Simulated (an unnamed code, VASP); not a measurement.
## C: VASP beside the unnamed code

Contents of INCAR:

```
SYSTEM = C
PREC     = Accurate       ! precision mode
ENCUT    = 520            ! plane-wave cutoff, eV
EDIFF    = 1E-6           ! SCF threshold, eV
ISMEAR   = 0              ! smearing method
SIGMA    = 0.05           ! smearing width, eV
LREAL    = .FALSE.        ! projectors in reciprocal space
LASPH    = .TRUE.         ! aspherical terms in the spheres
NELM     = 80             ! most SCF steps
ALGO     = Normal         ! electronic algorithm
ISIF     = 2              ! what is computed and relaxed
LWAVE    = .FALSE.        ! write WAVECAR
LCHARG   = .FALSE.        ! write CHGCAR
NBANDS   = 26             ! bands
```

File KPOINTS:

```
regular mesh
0
G
  12 12 4
  0 0 0
```

File POSCAR:

```
C
1.0
    2.4314921993      0.0000000000      0.0000000000
   -1.2157460996      2.1057340137      0.0000000000
    0.0000000000      0.0000000000      8.5978723127
C
8
Direct
    0.0000000000      0.0000000000      0.0987800240
    0.0000000000      0.0000000000      0.5987800240
    0.0000000000      0.0000000000      0.4012199760
    0.0000000000      0.0000000000      0.9012199760
    0.3333333333      0.6666666667      0.1510010552
    0.6666666667      0.3333333333      0.6510010552
    0.3333333333      0.6666666667      0.3489989448
    0.6666666667      0.3333333333      0.8489989448
```

Input for the unnamed code:

```yaml
crystal:
  lattice:
    - [2.4314921993, 0.0, 0.0]
    - [-1.2157460996, 2.1057340137, 0.0]
    - [0.0, 0.0, 8.5978723127]
  atoms:
    - { symbol: C, position: [0.0, 0.0, 0.098780024] }
    - { symbol: C, position: [0.0, 0.0, 0.598780024] }
    - { symbol: C, position: [0.0, 0.0, 0.401219976] }
    - { symbol: C, position: [0.0, 0.0, 0.901219976] }
    - { symbol: C, position: [0.3333333333, 0.6666666667, 0.1510010552] }
    - { symbol: C, position: [0.6666666667, 0.3333333333, 0.6510010552] }
    - { symbol: C, position: [0.3333333333, 0.6666666667, 0.3489989448] }
    - { symbol: C, position: [0.6666666667, 0.3333333333, 0.8489989448] }
basis:
  ecutwfc: 520.0
kpoints:
  mp_grid: { grid: [12, 12, 4] }
hamiltonian:
  xc: lda
  pseudopotentials: { kind: paw, paw: { folder: soft_1 } }
scf:
  occupations: { method: gaussian, width: 0.05 }
output:
  forces: true
  stress: true
  eigenvalues: true
```

Change from the starting cell: mode 21 frozen in at +0.048 Å, strain +e along z and -e/2 along x and y +0.0467.

Alike in both runs: task single point; functional LDA; k mesh 12 × 12 × 4; occupations gaussian, width 0.05 eV; no spin polarisation.

|  | VASP | unnamed code |
| --- | --- | --- |
| version | VASP 6.6.1 | unnamed code |
| potentials or method | VASP PAW LDA potentials, release 64 (C), cutoff 520 eV | scalar-relativistic, plane waves, PAW |
| valence electrons in the cell | 32 | 32 |

|  | VASP | unnamed code | unnamed code less VASP |
| --- | --- | --- | --- |
| gap on the k mesh at the Fermi level (eV) | 1.16 | 1.15 | -0.005 |
| least direct gap on the mesh (eV) | 1.16 | 1.15 | -0.005 |
| pressure (GPa) | 13.3 | 11.5 | -1.75 |
| traceless stress, the component that is largest in VASP (GPa) | -49.18 | -48.56 | +0.619 |
| rms of the force components (eV/Å) | 1.314 | 1.294 | -0.0193 |

LDA's correlation is that of Perdew and Zunger in VASP and of Perdew and Wang (1992) in the unnamed code. Atom by atom the forces differ by 0.019 eV/Å (rms over components).

Run times:

- unnamed code: 4.2 s of wall time on 2 threads of an Arm Neoverse N1, started by `dft run input.yaml --threads 2 --pin off --max-ram 4096MiB --backend cpu --events-out ev --progress --plain --runs-dir out`.

Each time is that of a single run on a host shared with other jobs, which can slow it. A time includes anything else that the run computed. The unnamed code was a development build.
